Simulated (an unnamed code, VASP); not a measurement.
**Ni in VASP and in the unnamed code**

File INCAR:

```
SYSTEM = Ni
ALGO = Normal
EDIFF = 1E-6
ENCUT = 600
GGA = CA
GGA_COMPAT = .False.
ISIF = 2
ISMEAR = -1
ISPIN = 2
LASPH = .True.
LCHARG = .True.
LELF = .True.
LMAXMIX = 4
LORBIT = 11
LREAL = .False.
LVHAR = .True.
LWAVE = .False.
MAGMOM = 2
NBANDS = 15
NELM = 200
PREC = Accurate
SIGMA = 0.1
```

The input KPOINTS:

```
k-points
0
Gamma
  12 12 12
  0 0 0
```

The input POSCAR:

```
Ni
1.0
    0.0000000000      1.7675000000      1.7675000000
    1.7675000000      0.0000000000      1.7675000000
    1.7675000000      1.7675000000      0.0000000000
Ni
1
Direct
    0.0000000000      0.0000000000      0.0000000000
```

Input for the unnamed code:

```yaml
crystal:
  lattice:
    - [0.0, 1.7675, 1.7675]
    - [1.7675, 0.0, 1.7675]
    - [1.7675, 1.7675, 0.0]
  atoms:
    - { symbol: Ni, position: [0.0, 0.0, 0.0], spin: 2.0 }
magnetization:
  spin_polarized: true
hamiltonian:
  xc: lda
  pseudopotentials: { kind: paw }
basis:
  ecutwfc: 420
kpoints:
  mp_grid: { grid: [12, 12, 12] }
scf:
  occupations: { method: fermi_dirac, width: 0.1 }
  lower_state_search: "off"
  max_iter: 70
output:
  forces: true
  stress: true
```

Alike in both runs: task single point; functional LDA; k mesh 12 × 12 × 12; occupations fermi-dirac, width 0.1 eV; collinear spin.

```csv
,VASP,unnamed code
version,VASP 6.6.1,unnamed code
potentials or method,"VASP PAW LDA potentials, release 64 (Ni)","PAW, plane waves, scalar-relativistic"
plane-wave cutoff (eV),600,420
valence electrons in the cell,10,18
```

VASP gave:

```
pressure (GPa)                                                : -19.0
net moment per atom (μB)                                      : 0.57
size of the moment on the site where the two differ most (μB) : 0.57
```

Question: Estimate the unnamed code's values.

Answer: Pressure (GPa): -19.0; net moment per atom (μB): 0.61; size of the moment on the site where the two differ most (μB): 0.64.

LDA's correlation is that of Perdew and Zunger in VASP and of Perdew and Wang (1992) in the unnamed code. Site moments also hang on the region over which each program counts them. VASP's potentials hold 10 valence electrons a cell and the unnamed code's 18, so a difference there can come from the potentials and not from the codes.

How long it took:

- unnamed code: 1 s of wall time on 2 threads of an Arm Neoverse V2, started by `dft run input.yaml --threads 2 --pin off --max-ram 5120MiB --backend cpu --events-out ev --progress --plain --runs-dir out`.

Each run was timed once on a host shared with other jobs, which can slow it. A run may also have computed things that aren't shown. The unnamed code was a development build. These times show the scale of the cost.
